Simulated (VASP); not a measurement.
# NaI: single point with PBE

NaI:

```
Na I
1.0
     0.00000    3.22972    3.22972
     3.22972    0.00000    3.22972
     3.22972    3.22972    0.00000
Na I
1 1
Direct
  0.00000 0.00000 0.00000
  0.50000 0.50000 0.50000
```

```json
{
 "Program": "VASP 6.6.1",
 "Task": "single point",
 "Functional": "PBE",
 "Potentials or basis": "VASP PAW PBE potentials, release 64 (Na_pv, I)",
 "Cutoff": "520 eV",
 "k mesh": "8 × 8 × 8",
 "Occupations": "fermi-dirac, width 0.02 eV",
 "Spin": "no spin polarisation"
}
```

```yaml
Pressure: 0.6 GPa
Band_gap_on_the_k_mesh: 3.66 eV
```

Levels at points of the mesh, in eV from the valence-band top:
```csv
k point,band 3,band 4,band 5,band 6,band 7,band 8,band 9,band 10,band 11,band 12
"(0.00, 0.00, 0.00)",-22.43,-11.03,0.00,0.00,0.00,3.66,7.93,7.93,7.93,9.76
"(0.50, 0.00, 0.00)",-22.43,-10.71,-2.20,-0.29,-0.29,5.09,7.45,7.45,8.78,10.32
"(0.50, 0.50, 0.00)",-22.43,-10.64,-1.92,-0.75,-0.75,4.50,5.54,9.91,11.34,11.34
```

It took 36 s on 1 thread of Intel Xeon 8259CL, with other jobs on the host, peak memory 0.21 GiB.

Caveat: spin-orbit coupling is left out, which moves the levels of the heavy elements.
